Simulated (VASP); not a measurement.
# BP4 (I-43m) in VASP: further runs

BP4 is run at these levels: PBE; tasks: single point.

Program: VASP 6.6.1. These are calculated values, not measurements. Logs are shortened: lines on timing, memory, paths and dates and some standing lists are left out, and cuts for length are marked.

## Step 1: The cell of the first run

The structure is cubic, space group I-43m (No. 217). Conventional cell: a = 5.240 Å, b = 5.240 Å, c = 5.240 Å, α = 90.00°, β = 90.00°, γ = 90.00°. B (site symmetry -43m) has 8 P at 2.00 to 2.53 Å within 2.7 Å. Within 2.7 Å of P (site symmetry 3m) lie 2 B at 2.00 to 2.53 Å and 6 P at 2.66 Å.

The cell was generated, and may not be a known phase.

## Step 2: Single point, PBE

The input, INCAR:

```
ALGO = Normal
EDIFF = 1E-6
ENCUT = 500
GGA = PE
GGA_COMPAT = F
ISIF = 2
ISMEAR = 0
LASPH = T
LCHARG = F
LREAL = F
LWAVE = F
NBANDS = 20
NELM = 120
PREC = Accurate
SIGMA = 0.1
```

The input, KPOINTS:

```
k-points
0
Gamma
  6 6 6
```

The input, POSCAR:

```
BP4
1.0
   -2.6198445622      2.6198445622      2.6198445622
    2.6198445622     -2.6198445622      2.6198445622
    2.6198445622      2.6198445622     -2.6198445622
B P
1 4
Direct
    0.0000000000      0.0000000000      0.0000000000
    0.4417176973      0.4417176973      0.4417176973
    0.5582823027      0.0000000000      0.0000000000
    0.0000000000      0.0000000000      0.5582823027
    0.0000000000      0.5582823027      0.0000000000
```

Potentials or basis: VASP PAW PBE potentials, release 64 (B, P).

Started as:

```bash
$ cat potpaw_PBE.64/B/POTCAR potpaw_PBE.64/P/POTCAR > POTCAR
$ mpirun -np 1 vasp_std > vasp.out
```

OUTCAR:

```text
EDIFF = 1E-6
   ENCUT = 500
   GGA = PE
   ISIF = 2
   ISMEAR = 0
   LASPH = T
   LREAL = F
   NELM = 120
   PREC = Accurate

 ion  position               nearest neighbor table
   1  0.000  0.000  0.000-   2 2.00   3 2.00   4 2.00   5 2.00   5 2.53   4 2.53   3 2.53   2 2.53

   2  0.442  0.442  0.442-   1 2.00   1 2.53   5 2.66   3 2.66   4 2.66   3 2.66   4 2.66   5 2.66

   3  0.558  0.000  0.000-   1 2.00   1 2.53   5 2.66   2 2.66   2 2.66   4 2.66   4 2.66   5 2.66

   4  0.000  0.000  0.558-   1 2.00   1 2.53   3 2.66   2 2.66   5 2.66   3 2.66   5 2.66   2 2.66

   5  0.000  0.558  0.000-   1 2.00   1 2.53   3 2.66   2 2.66   4 2.66   3 2.66   4 2.66   2 2.66

  LATTYP: Found a body centered cubic cell.
 ALAT       =     5.2396891244

  Lattice vectors:

 A1 = (  -2.6198445622,   2.6198445622,   2.6198445622)
 A2 = (   2.6198445622,  -2.6198445622,   2.6198445622)
 A3 = (   2.6198445622,   2.6198445622,  -2.6198445622)

Analysis of symmetry for initial positions (statically):
=====================================================================
 Subroutine PRICEL returns:
 Original cell was already a primitive cell.

 Routine SETGRP: Setting up the symmetry group for a
 body centered cubic supercell.

 Subroutine GETGRP returns: Found 24 space group operations
 (whereof 24 operations were pure point group operations)
 out of a pool of 48 trial point group operations.

The static configuration has the point symmetry T_d .

Analysis of symmetry for dynamics (positions and initial velocities):
=====================================================================
 Subroutine PRICEL returns:
 Original cell was already a primitive cell.

 Routine SETGRP: Setting up the symmetry group for a
 body centered cubic supercell.

 Subroutine GETGRP returns: Found 24 space group operations
 (whereof 24 operations were pure point group operations)
 out of a pool of 48 trial point group operations.

The dynamic configuration has the point symmetry T_d .

 Subroutine INISYM returns: Found 24 space group operations
 (whereof 24 operations are pure point group operations),
 and found     1 'primitive' translations

----------------------------------------------------------------------------------------

                                     Primitive cell

  volume of cell :      71.9261

  direct lattice vectors                    reciprocal lattice vectors
    -2.619844562  2.619844562  2.619844562     0.000000000  0.190851017  0.190851017
     2.619844562 -2.619844562  2.619844562     0.190851017  0.000000000  0.190851017
     2.619844562  2.619844562 -2.619844562     0.190851017  0.190851017  0.000000000

  length of vectors
     4.537703890  4.537703890  4.537703890     0.269904097  0.269904097  0.269904097

  position of ions in fractional coordinates (direct lattice)
     0.000000000  0.000000000  0.000000000
     0.441717697  0.441717697  0.441717697
     0.558282303  0.000000000  0.000000000
     0.000000000  0.000000000  0.558282303
     0.000000000  0.558282303  0.000000000

  ion indices of the primitive-cell ions
   primitive index   ion index
                 1           1
                 2           2
                 3           3
                 4           4
                 5           5

----------------------------------------------------------------------------------------

 KPOINTS: k-points

Automatic generation of k-mesh.
 Grid dimensions read from file:
 generate k-points for:    6    6    6

 Generating k-lattice:

  Cartesian coordinates                     Fractional coordinates (reciprocal lattice)
     0.000000000  0.031808503  0.031808503     0.166666667  0.000000000  0.000000000
     0.031808503  0.000000000  0.031808503     0.000000000  0.166666667  0.000000000
     0.031808503  0.031808503  0.000000000     0.000000000  0.000000000  0.166666667

  Length of vectors
     0.044984016  0.044984016  0.044984016

  Shift w.r.t. Gamma in fractional coordinates (k-lattice)
     0.000000000  0.000000000  0.000000000

 Subroutine IBZKPT returns following result:
 ===========================================

 Found     16 irreducible k-points:

 Following reciprocal coordinates:
            Coordinates               Weight
  0.000000  0.000000  0.000000      1.000000
  0.166667  0.000000  0.000000     12.000000
  0.333333  0.000000  0.000000     12.000000
  0.500000  0.000000  0.000000      6.000000
  0.166667  0.166667  0.000000     24.000000
  0.333333  0.166667  0.000000     48.000000
[... 8 lines left out ...]
  0.500000  0.500000  0.333333     12.000000
  0.500000  0.500000  0.500000      1.000000
   k-points           NKPTS =     16   k-points in BZ     NKDIM =     16   number of bands    NBANDS=     20
   number of dos      NEDOS =    301   number of ions     NIONS =      5
   total plane-waves  NPLWV =  46656
   dimension x,y,z NGX =    36 NGY =   36 NGZ =   36
   dimension x,y,z NGXF=    72 NGYF=   72 NGZF=   72
   ions per type =               1   4
   NGX,Y,Z   is equivalent  to a cutoff of  13.19, 13.19, 13.19 a.u.
   NGXF,Y,Z  is equivalent  to a cutoff of  26.38, 26.38, 26.38 a.u.
 SYSTEM =  unknown system
   PREC   = accura    normal or accurate (medium, high low for compatibility)
   ISTART =      0    job   : 0-new  1-cont  2-samecut
   ICHARG =      2    charge: 1-file 2-atom 10-const
   ISPIN  =      1    spin polarized calculation?
   LNONCOLLINEAR =      F non collinear calculations
   LSORBIT =      F    spin-orbit coupling
   LASPH  =      T    aspherical Exc in radial PAW
   ENCUT  =  500.0 eV  36.75 Ry    6.06 a.u.   8.27  8.27  8.27*2*pi/ulx,y,z
   NELM   =    120;   NELMIN=  2; NELMDL= -5     # of ELM steps
   EDIFF  = 0.1E-05   stopping-criterion for ELM
   LREAL  =      F    real-space projection
   EDIFFG = 0.1E-04   stopping-criterion for IOM
   NSW    =      0    number of steps for IOM
   IBRION =     -1    ionic relax: 0-MD 1-quasi-New 2-CG
   NFREE  =      0    steps in history (QN), initial steepest desc. (CG)
   ISIF   =      2    stress and relaxation
   ISYM   =      2    0-nonsym 1-usesym 2-fastsym
   POTIM  = 0.5000    time-step for ionic-motion
   TEBEG  =    0.0;   TEEND  =   0.0 temperature during run
   PSTRESS=    0.0 pullay stress
   NELECT =      23.0000    total number of electrons
   NUPDOWN=      -1.0000    fix difference up-down
   EMIN   =  10.00;   EMAX   =-10.00  energy-range for DOS
   EFERMI =   0.00;   METHOD = LEGACY
   ISMEAR =     0;   SIGMA  =   0.10  broadening in eV -4-tet -1-fermi 0-gaus
   EFERMI_NEDOS =   21; number of points for ismear=-14 and -15
   IALGO  =     38    algorithm
   IMIX   =      4    mixing-type and parameters
     AMIX     =   0.40;   BMIX     =  1.00
     AMIX_MAG =   1.60;   BMIX_MAG =  1.00
  volume/ion in A,a.u.               =      14.39        97.08
  Fermi-wavevector in a.u.,A,eV,Ry     =   1.119494  2.115538 17.051742  1.253268
  Thomas-Fermi vector in A             =   2.256134
   LORBIT       =      0    0 simple, 1 ext, 2 COOP (PROOUT), +10 PAW based schemes
   GGA     = PE    functional components
   LHFCALC =     F    Hartree Fock is set to
   AEXX    =    0.0000 exact exchange contribution
   IVDW    =     0    specifies the selected vdW correction
   LEPSILON=     F    determine dielectric tensor
   LRPA    =     F    only Hartree local field effects (RPA)
 non-spin polarized calculation
 Gauss-broadening in eV      SIGMA  =   0.10
  energy-cutoff  :      500.00
  volume of cell :       71.93
 maximum number of plane-waves:      1878
 NGX is ok and might be reduce to    36
   NGX = 17   NGY = 17   NGZ = 17

 number of electron      23.0000002 magnetization

 Free energy of the ion-electron system (eV)
  ---------------------------------------------------
  ext. energy  EPLUGINS =         0.00000000
  ---------------------------------------------------
  free energy    TOTEN  =       -24.88343265 eV

  energy without entropy =      -24.87654006  energy(sigma->0) =      -24.87998636

 E-fermi :   7.7467     XC(G=0): -10.8976

 val. band max:        7.6979675052   @ k =   0.5000   0.0000   0.0000
 cond. band min:       7.8147819346   @ k =   0.3333   0.0000   0.0000
 fundamental gap:      0.1168144294
 Fermi energy:         7.7466867545

 k-point     1 :       0.0000    0.0000    0.0000
  band No.  band energies     occupation
      1      -7.7592      2.00000
      2      -0.3891      2.00000
      3      -0.3891      2.00000
      4      -0.3891      2.00000
      5       1.3007      2.00000
      6       1.3007      2.00000
[... 12 lines left out ...]
     19      16.0322      0.00000
     20      17.1571      0.00000

 k-point     2 :       0.1667    0.0000    0.0000
  band No.  band energies     occupation
      1      -7.5045      2.00000
      2      -1.6854      2.00000
      3      -1.1461      2.00000
      4      -0.6140      2.00000
      5       1.1791      2.00000
      6       1.3554      2.00000
[... 12 lines left out ...]
     19      14.8852      0.00000
     20      16.0610      0.00000

 k-point     3 :       0.3333    0.0000    0.0000
  band No.  band energies     occupation
      1      -6.7645      2.00000
      2      -3.6068      2.00000
      3      -1.8813      2.00000
      4      -1.0054      2.00000
      5       1.0766      2.00000
      6       1.0894      2.00000
[... 12 lines left out ...]
     19      13.8016      0.00000
     20      14.9817      0.00000

 k-point     4 :       0.5000    0.0000    0.0000
  band No.  band energies     occupation
      1      -5.9290      2.00000
      2      -4.8719      2.00000
      3      -2.1386      2.00000
      4      -1.1751      2.00000
      5       0.9527      2.00000
      6       1.0412      2.00000
[... 245 lines left out ...]
 k-point    15 :       0.5000    0.5000    0.3333
  band No.  band energies     occupation
      1      -4.9814      2.00000
      2      -4.2809      2.00000
      3      -3.7547      2.00000
      4      -2.4396      2.00000
      5       1.4101      2.00000
      6       1.7425      2.00000
[... 12 lines left out ...]
     19      14.1512      0.00000
     20      14.6387      0.00000

 k-point    16 :       0.5000    0.5000    0.5000
  band No.  band energies     occupation
      1      -4.0176      2.00000
      2      -4.0176      2.00000
      3      -4.0176      2.00000
      4      -3.6787      2.00000
      5       0.9723      2.00000
      6       0.9723      2.00000
[... 12 lines left out ...]
     19      14.5488      0.00000
     20      14.5488      0.00000

------------------------ aborting loop because EDIFF is reached ----------------------------------------

  FORCE on cell =-STRESS in cart. coord.  units (eV):
  Direction    XX          YY          ZZ          XY          YZ          ZX
  --------------------------------------------------------------------------------------
  -------------------------------------------------------------------------------------
  Total        0.0645538      0.0645538      0.0645538      0.0000000     -0.0000000     -0.0000000
  in kB        1.4379570      1.4379570      1.4379570      0.0000000     -0.0000000     -0.0000000
  external PRESSURE =       1.4379570 kB  Pullay stress =       0.0000000 kB

 VOLUME and BASIS-vectors are now :
 -----------------------------------------------------------------------------
  energy-cutoff  :      500.00
  volume of cell :       71.93
      direct lattice vectors                 reciprocal lattice vectors
    -2.619844562  2.619844562  2.619844562     0.000000000  0.190851017  0.190851017
     2.619844562 -2.619844562  2.619844562     0.190851017  0.000000000  0.190851017
     2.619844562  2.619844562 -2.619844562     0.190851017  0.190851017  0.000000000

 POSITION                                       TOTAL-FORCE (eV/Angst)
 -----------------------------------------------------------------------------------
      0.00000      0.00000      0.00000        -0.000000     -0.000000      0.000000
      1.15723      1.15723      1.15723        -0.011032     -0.011032     -0.011032
     -1.46261      1.46261      1.46261        -0.011032      0.011032      0.011032
      1.46261      1.46261     -1.46261         0.011032      0.011032     -0.011032
      1.46261     -1.46261      1.46261         0.011032     -0.011032      0.011032
 -----------------------------------------------------------------------------------
    total drift:                               -0.000001     -0.000001     -0.000001

  FREE ENERGIE OF THE ION-ELECTRON SYSTEM (eV)
  ---------------------------------------------------
  free  energy   TOTEN  =       -24.8834326542 eV

  energy  without entropy=      -24.8765400579  energy(sigma->0) =      -24.87998636
```

Wall time 14 s (1 thread of Intel Xeon (Emerald Rapids), shared host); peak memory 0.2 GiB.

What came out:

```
Free energy            : -24.8834 eV
Pressure               : 0.1 GPa
Largest force          : 0.019 eV/Å
Band gap on the k mesh : zero (an odd number of electrons rules out a gap without spin polarisation)
```

Forces in eV/Å, atoms in the order of the input:
```
B    0.000  0.000  0.000
P   -0.011 -0.011 -0.011
P   -0.011  0.011  0.011
P    0.011  0.011 -0.011
P    0.011 -0.011  0.011
```

Caveat: an odd number of electrons without spin polarisation forces a metal; a magnetic or distorted state may lie lower.

[end of part 1 of 2]

The gap in the log of VASP goes by the Fermi energy; the results here count the filled bands.